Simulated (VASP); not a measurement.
# In (I4/mmm) in VASP: single point with PBEsol

Aim: the single point of In with PBEsol.

Program: VASP 6.6.1. These are calculated values, not measurements. Logs are shortened: lines on timing, memory, paths and dates and some standing lists are left out, and cuts for length are marked.

## (1) The cell of the first run

It takes space group I4/mmm (No. 139, tetragonal). Conventional cell: a = 3.149 Å, b = 3.149 Å, c = 5.149 Å, α = 90.00°, β = 90.00°, γ = 90.00°. Within 4.1 Å of In (site symmetry 4/mmm) lie 12 In at 3.15 to 3.40 Å.

## (2) Single point, PBEsol

INCAR reads:

```
PREC = Accurate ; ENCUT = 500
EDIFF = 1E-6 ; ISMEAR = -1
SIGMA = 0.02 ; LREAL = False
LASPH = True ; NELM = 120
ALGO = Normal ; ISIF = 2
LWAVE = False ; LCHARG = False
GGA = PS ; NBANDS = 12
GGA_COMPAT = False
```

KPOINTS reads:

```
regular mesh
0
Gamma
  9 9 9
```

POSCAR reads:

```
In
1.0
   -1.5745485065      1.5745485065      2.5745343356
    1.5745485065     -1.5745485065      2.5745343356
    1.5745485065      1.5745485065     -2.5745343356
In
1
Direct
    0.0000000000      0.0000000000      0.0000000000
```

Potentials or basis: VASP PAW PBE potentials, release 64 (In_d).

Started as:

```bash
$ cat potpaw_PBE.64/In_d/POTCAR > POTCAR
$ mpirun -np 1 vasp_std > vasp.out
```

OUTCAR:

```text
PREC = Accurate
   ENCUT = 500
   EDIFF = 1E-6
   ISMEAR = -1
   LREAL = False
   LASPH = True
   NELM = 120
   ISIF = 2
   GGA = PS

 ion  position               nearest neighbor table
   1  0.000  0.000  0.000-

  LATTYP: Found a body centered tetragonal cell.
 ALAT       =     3.1490970130
 C/A-ratio  =     1.6350936951

  Lattice vectors:

 A1 = (  -1.5745485065,   1.5745485065,   2.5745343356)
 A2 = (   1.5745485065,  -1.5745485065,   2.5745343356)
 A3 = (   1.5745485065,   1.5745485065,  -2.5745343356)

Analysis of symmetry for initial positions (statically):
=====================================================================
 Subroutine PRICEL returns:
 Original cell was already a primitive cell.

 Routine SETGRP: Setting up the symmetry group for a
 body centered tetragonal supercell.

 Subroutine GETGRP returns: Found 16 space group operations
 (whereof 16 operations were pure point group operations)
 out of a pool of 16 trial point group operations.

The static configuration has the point symmetry D_4h.

Analysis of symmetry for dynamics (positions and initial velocities):
=====================================================================
 Subroutine PRICEL returns:
 Original cell was already a primitive cell.

 Routine SETGRP: Setting up the symmetry group for a
 body centered tetragonal supercell.

 Subroutine GETGRP returns: Found 16 space group operations
 (whereof 16 operations were pure point group operations)
 out of a pool of 16 trial point group operations.

The dynamic configuration has the point symmetry D_4h.

 Subroutine INISYM returns: Found 16 space group operations
 (whereof 16 operations are pure point group operations),
 and found     1 'primitive' translations

----------------------------------------------------------------------------------------

                                     Primitive cell

  volume of cell :      25.5312

  direct lattice vectors                    reciprocal lattice vectors
    -1.574548507  1.574548507  2.574534336     0.000000000  0.317551348  0.194209878
     1.574548507 -1.574548507  2.574534336     0.317551348  0.000000000  0.194209878
     1.574548507  1.574548507 -2.574534336     0.317551348  0.317551348  0.000000000

  length of vectors
     3.403914371  3.403914371  3.403914371     0.372231561  0.372231561  0.449085422

  position of ions in fractional coordinates (direct lattice)
     0.000000000  0.000000000  0.000000000

  ion indices of the primitive-cell ions
   primitive index   ion index
                 1           1

----------------------------------------------------------------------------------------

 KPOINTS: regular mesh

Automatic generation of k-mesh.
 Grid dimensions read from file:
 generate k-points for:    9    9    9

 Generating k-lattice:

  Cartesian coordinates                     Fractional coordinates (reciprocal lattice)
     0.000000000  0.035283483  0.021578875     0.111111111  0.000000000 -0.000000000
     0.035283483  0.000000000  0.021578875     0.000000000  0.111111111 -0.000000000
     0.035283483  0.035283483  0.000000000     0.000000000  0.000000000  0.111111111

  Length of vectors
     0.041359062  0.041359062  0.049898380

  Shift w.r.t. Gamma in fractional coordinates (k-lattice)
     0.000000000  0.000000000  0.000000000

 Subroutine IBZKPT returns following result:
 ===========================================

 Found     75 irreducible k-points:

 Following reciprocal coordinates:
            Coordinates               Weight
  0.000000  0.000000  0.000000      1.000000
  0.111111  0.000000 -0.000000      8.000000
  0.222222  0.000000 -0.000000      8.000000
  0.333333  0.000000  0.000000      8.000000
  0.444444  0.000000 -0.000000      8.000000
  0.111111  0.111111 -0.000000      8.000000
[... 16 lines left out ...]
 -0.333333  0.333333  0.000000      4.000000
  0.444444  0.444444  0.000000      8.000000
 [... further k-points ...]
   k-points           NKPTS =     75   k-points in BZ     NKDIM =     75   number of bands    NBANDS=     12
   number of dos      NEDOS =    301   number of ions     NIONS =      1
   total plane-waves  NPLWV =  21952
   dimension x,y,z NGX =    28 NGY =   28 NGZ =   28
   dimension x,y,z NGXF=    56 NGYF=   56 NGZF=   56
   ions per type =               1
   NGX,Y,Z   is equivalent  to a cutoff of  13.68, 13.68, 13.68 a.u.
   NGXF,Y,Z  is equivalent  to a cutoff of  27.35, 27.35, 27.35 a.u.
 SYSTEM =  unknown system
   PREC   = accura    normal or accurate (medium, high low for compatibility)
   ISTART =      0    job   : 0-new  1-cont  2-samecut
   ICHARG =      2    charge: 1-file 2-atom 10-const
   ISPIN  =      1    spin polarized calculation?
   LNONCOLLINEAR =      F non collinear calculations
   LSORBIT =      F    spin-orbit coupling
   LASPH  =      T    aspherical Exc in radial PAW
   ENCUT  =  500.0 eV  36.75 Ry    6.06 a.u.   6.21  6.21  6.21*2*pi/ulx,y,z
   NELM   =    120;   NELMIN=  2; NELMDL= -5     # of ELM steps
   EDIFF  = 0.1E-05   stopping-criterion for ELM
   LREAL  =      F    real-space projection
   EDIFFG = 0.1E-04   stopping-criterion for IOM
   NSW    =      0    number of steps for IOM
   IBRION =     -1    ionic relax: 0-MD 1-quasi-New 2-CG
   NFREE  =      0    steps in history (QN), initial steepest desc. (CG)
   ISIF   =      2    stress and relaxation
   ISYM   =      2    0-nonsym 1-usesym 2-fastsym
   POTIM  = 0.5000    time-step for ionic-motion
   TEBEG  =    0.0;   TEEND  =   0.0 temperature during run
   PSTRESS=    0.0 pullay stress
   NELECT =      13.0000    total number of electrons
   NUPDOWN=      -1.0000    fix difference up-down
   EMIN   =  10.00;   EMAX   =-10.00  energy-range for DOS
   EFERMI =   0.00;   METHOD = LEGACY
   ISMEAR =    -1;   SIGMA  =   0.02  broadening in eV -4-tet -1-fermi 0-gaus
   EFERMI_NEDOS =   21; number of points for ismear=-14 and -15
   IALGO  =     38    algorithm
   IMIX   =      4    mixing-type and parameters
     AMIX     =   0.40;   BMIX     =  1.00
     AMIX_MAG =   1.60;   BMIX_MAG =  1.00
  volume/ion in A,a.u.               =      25.53       172.29
  Fermi-wavevector in a.u.,A,eV,Ry     =   1.307271  2.470384 23.251785  1.708958
  Thomas-Fermi vector in A             =   2.438017
   LORBIT       =      0    0 simple, 1 ext, 2 COOP (PROOUT), +10 PAW based schemes
   GGA     = PS    functional components
   LHFCALC =     F    Hartree Fock is set to
   AEXX    =    0.0000 exact exchange contribution
   IVDW    =     0    specifies the selected vdW correction
   LEPSILON=     F    determine dielectric tensor
   LRPA    =     F    only Hartree local field effects (RPA)
 non-spin polarized calculation
  energy-cutoff  :      500.00
  volume of cell :       25.53
 maximum number of plane-waves:       657
 NGX is ok and might be reduce to    28

 number of electron      13.0000002 magnetization

 Free energy of the ion-electron system (eV)
  ---------------------------------------------------
  ext. energy  EPLUGINS =         0.00000000
  ---------------------------------------------------
  free energy    TOTEN  =        -2.97291334 eV

  energy without entropy =       -2.97185665  energy(sigma->0) =       -2.97238500

 E-fermi :   7.6999     XC(G=0): -10.5216

 val. band max:        7.6257833943   @ k =   0.3333   0.1111   0.0000
 cond. band min:       7.7231119486   @ k =   0.4444   0.2222   0.1111
 fundamental gap:      0.0973285543
 Fermi energy:         7.6998640768

 k-point     1 :       0.0000    0.0000    0.0000
  band No.  band energies     occupation
      1      -7.1108      2.00000
      2      -6.8879      2.00000
      3      -6.8692      2.00000
      4      -6.8692      2.00000
      5      -6.6632      2.00000
      6      -2.1061      2.00000
      7      18.3958      0.00000
      8      18.3958      0.00000
      9      18.5761      0.00000
     10      19.4422      0.00000
     11      21.2172      0.00000
     12      21.8717      0.00000

 k-point     2 :       0.1111    0.0000   -0.0000
  band No.  band energies     occupation
      1      -7.0839      2.00000
      2      -6.8925      2.00000
      3      -6.8613      2.00000
      4      -6.8515      2.00000
      5      -6.6764      2.00000
      6      -1.8276      2.00000
      7      15.7049      0.00000
      8      17.6487      0.00000
      9      18.2051      0.00000
     10      19.2401      0.00000
     11      20.3265      0.00000
     12      22.7316      0.00000

 k-point     3 :       0.2222    0.0000   -0.0000
  band No.  band energies     occupation
      1      -7.0441      2.00000
      2      -6.9354      2.00000
      3      -6.8204      2.00000
      4      -6.7859      2.00000
      5      -6.6954      2.00000
      6      -0.9782      2.00000
      7      11.8320      0.00000
      8      16.1996      0.00000
      9      17.9079      0.00000
     10      19.0219      0.00000
     11      19.5106      0.00000
     12      23.7193      0.00000
[... 286 lines left out ...]
 k-point    23 :      -0.3333    0.3333    0.0000
  band No.  band energies     occupation
      1      -7.0811      2.00000
      2      -6.9857      2.00000
      3      -6.7088      2.00000
      4      -6.6800      2.00000
      5      -6.6303      2.00000
      6       1.5949      2.00000
      7      11.9167      0.00000
      8      12.0453      0.00000
      9      12.6580      0.00000
     10      15.3944      0.00000
     11      15.4857      0.00000
     12      25.0921      0.00000

 k-point    24 :       0.4444    0.4444    0.0000
  band No.  band energies     occupation
      1      -7.1265      2.00000
      2      -7.0790      2.00000
      3      -6.6619      2.00000
      4      -6.6395      2.00000
      5      -6.4782      2.00000
      6       6.0852      2.00000
      7       6.5042      2.00000
      8       9.5832      0.00000
      9      11.4190      0.00000
     10      14.8389      0.00000
     11      16.6108      0.00000
     12      26.1616      0.00000

 [... further k-points ...]

------------------------ aborting loop because EDIFF is reached ----------------------------------------

  FORCE on cell =-STRESS in cart. coord.  units (eV):
  Direction    XX          YY          ZZ          XY          YZ          ZX
  --------------------------------------------------------------------------------------
  -------------------------------------------------------------------------------------
  Total       -0.0014847     -0.0014847     -0.0063345      0.0000000      0.0000000     -0.0000000
  in kB       -0.0931693     -0.0931693     -0.3975112      0.0000000      0.0000000     -0.0000000
  external PRESSURE =      -0.1946166 kB  Pullay stress =       0.0000000 kB

 VOLUME and BASIS-vectors are now :
 -----------------------------------------------------------------------------
  energy-cutoff  :      500.00
  volume of cell :       25.53
      direct lattice vectors                 reciprocal lattice vectors
    -1.574548507  1.574548507  2.574534336     0.000000000  0.317551348  0.194209878
     1.574548507 -1.574548507  2.574534336     0.317551348  0.000000000  0.194209878
     1.574548507  1.574548507 -2.574534336     0.317551348  0.317551348  0.000000000

 POSITION                                       TOTAL-FORCE (eV/Angst)
 -----------------------------------------------------------------------------------
      0.00000      0.00000      0.00000         0.000000     -0.000000      0.000000
 -----------------------------------------------------------------------------------
    total drift:                               -0.000000     -0.000000     -0.000000

  FREE ENERGIE OF THE ION-ELECTRON SYSTEM (eV)
  ---------------------------------------------------
  free  energy   TOTEN  =        -2.9729133436 eV

  energy  without entropy=       -2.9718566470  energy(sigma->0) =       -2.97238500
```

Run time: 14 s. Hardware: 1 thread of Intel Xeon 8481C, shared host; peak memory 0.17 GiB.

Results:

| Quantity | Value |
| --- | --- |
| Free energy | -2.9729 eV |
| Pressure | 0.0 GPa |
| Band gap on the k mesh | zero (an odd number of electrons rules out a gap without spin polarisation) |

Caveat: the PAW data sets were made with another functional, which shifts forces and pressure a little; spin-orbit coupling is left out, which moves the levels of the heavy elements.

The gap in the log of VASP goes by the Fermi energy; the results here count the filled bands.